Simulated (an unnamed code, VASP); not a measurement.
Fe2Ge: VASP beside the unnamed code

Contents of INCAR:

```
SYSTEM = Fe2Ge
ALGO = Normal
EDIFF = 1E-6
ENCUT = 520
GGA = PS
ISIF = 2
ISMEAR = -1
ISPIN = 2
LASPH = .True.
LCHARG = .True.
LELF = .True.
LMAXMIX = 4
LORBIT = 11
LREAL = .False.
LVHAR = .True.
LWAVE = .False.
MAGMOM = 0 0 3 3 3 3
NBANDS = 43
NELM = 150
PREC = Accurate
SIGMA = 0.05
```

KPOINTS

```
k-points
0
Gamma
  8 8 6
  0 0 0
```

POSCAR

```
Fe2Ge
1.0
    4.1872542200      0.0000000000      0.0000000000
   -2.0936271100      3.6262685267      0.0000000000
    0.0000000000      0.0000000000      5.0746641902
Ge Fe
2 4
Direct
    0.3333333333      0.6666666667      0.7500000000
    0.6666666667      0.3333333333      0.2500000000
    0.3333333333      0.6666666667      0.2500000000
    0.6666666667      0.3333333333      0.7500000000
    0.0000000000      0.0000000000      0.5000000000
    0.0000000000      0.0000000000      0.0000000000
```

File input.yaml:

```yaml
crystal:
  lattice:
    - [4.18725422, 0.0, 0.0]
    - [-2.09362711, 3.6262685267, 0.0]
    - [0.0, 0.0, 5.0746641902]
  atoms:
    - { symbol: Ge, position: [0.3333333333, 0.6666666667, 0.75] }
    - { symbol: Ge, position: [0.6666666667, 0.3333333333, 0.25] }
    - { symbol: Fe, position: [0.3333333333, 0.6666666667, 0.25], spin: 3.0 }
    - { symbol: Fe, position: [0.6666666667, 0.3333333333, 0.75], spin: 3.0 }
    - { symbol: Fe, position: [0.0, 0.0, 0.5], spin: 3.0 }
    - { symbol: Fe, position: [0.0, 0.0, 0.0], spin: 3.0 }
kpoints:
  mp_grid: { grid: [8, 8, 6] }
scf:
  occupations: { method: fermi_dirac, width: 0.05 }
hamiltonian:
  xc: pbesol
  pseudopotentials: { kind: all_electron, lapw: { basis_error: 0.001 } }
magnetization:
  spin_polarized: true
output:
  forces: true
  stress: true
  eigenvalues: true
```

Change from the starting cell: volume scaled by 1.04.

Alike in both runs: task single point; functional PBEsol; k mesh 8 × 8 × 6; occupations fermi-dirac, width 0.05 eV; collinear spin.

```csv
,VASP,unnamed code
version,VASP 6.6.1,unnamed code
potentials or method,"VASP PAW PBE potentials, release 64 (Ge_d, Fe), cutoff 520 eV","all-electron LAPW, scalar-relativistic"
```

The unnamed code gave:

| Quantity | Value |
| --- | --- |
| gap on the k mesh at the Fermi level (eV) | none |
| pressure (GPa) | -13.6 |
| traceless stress, the component that is largest in VASP (GPa) | 0.19 |
| net moment per atom (μB) | 1.36 |
| size of the moment on the site where the two differ most (μB) | 2.51 |

Q: Which values does VASP return?

A: gap on the k mesh at the Fermi level (eV): none; pressure (GPa): -13.4; traceless stress, the component that is largest in VASP (GPa): 0.12; net moment per atom (μB): 1.36; size of the moment on the site where the two differ most (μB): 2.48.

VASP's potentials were made for PBE, not for PBEsol. Site moments also hang on the region over which each program counts them. A gap of «none» marks a metal or a gap that the smearing closes. The unnamed code ran all-electron here, and VASP with PAW potentials.

Run times:

- unnamed code: 54 s of wall time on 4 threads of an Arm Neoverse V2, started by `dft run input.yaml --threads 4 --pin off --max-ram 14336MiB --backend cpu --events-out ev --progress --plain --runs-dir out`.

Each time is that of a single run on a shared host, so it is rough. A time includes anything else that the run computed. The unnamed code was a development build.
